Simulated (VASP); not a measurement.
A run of VASP 6.6.1 is set up as follows.

POSCAR

```
CuI
1.0
    0.0000000000      3.0120290779      3.0120290779
    3.0722696594      0.0000000000      3.0120290779
    3.0722696594      3.0120290779      0.0000000000
Cu I
1 1
Direct
    0.0000000000      0.0000000000      0.0000000000
    0.2500000000      0.2500000000      0.2500000000
```

INCAR.step1

```
PREC = Accurate ; ENCUT = 520
ISMEAR = 0 ; SIGMA = 0.01
LREAL = F ; LASPH = T
NELM = 100 ; NBANDS = 16
GGA = PE ; ALGO = Normal
EDIFF = 1E-4 ; LWAVE = T
LCHARG = F
```

INCAR.step2

```
PREC = Accurate ; ENCUT = 520
EDIFF = 1E-7 ; ISMEAR = 0
SIGMA = 0.01 ; LREAL = F
LASPH = T ; NELM = 100
ALGO = Normal ; ISIF = 2
LWAVE = F ; LCHARG = T
METAGGA = R2SCAN ; LMIXTAU = T
LELF = T ; LVHAR = T
NBANDS = 16 ; ISTART = 1
```

KPOINTS

```
regular mesh
0
Gamma
  8 8 8
```

Potentials or basis: VASP PAW PBE potentials, release 64 (Cu, I).

The run is started by

```bash
$ cat potpaw_PBE.64/Cu/POTCAR potpaw_PBE.64/I/POTCAR > POTCAR
$ cp INCAR.step1 INCAR
$ mpirun -np 1 vasp_std > vasp.out
$ cp INCAR.step2 INCAR
$ mpirun -np 1 vasp_std > vasp.out
```

(1) Estimate the pressure.

(2) What does it give for the band gap on the k mesh?

## Answers

(1) -0.9 GPa.

(2) 1.60 eV.

Caveat: the cell differs from its parent crystal (uniaxial x strain +2.0%); the PAW data sets were made with another functional, which shifts forces and pressure a little; spin-orbit coupling is left out, which moves the levels of the heavy elements.

The r2SCAN single point behind this (2 atoms in its input) took 65 s of wall time on one MPI rank of Intel Xeon 6975P-C (Granite Rapids). The host was shared with other jobs, which can slow a run.
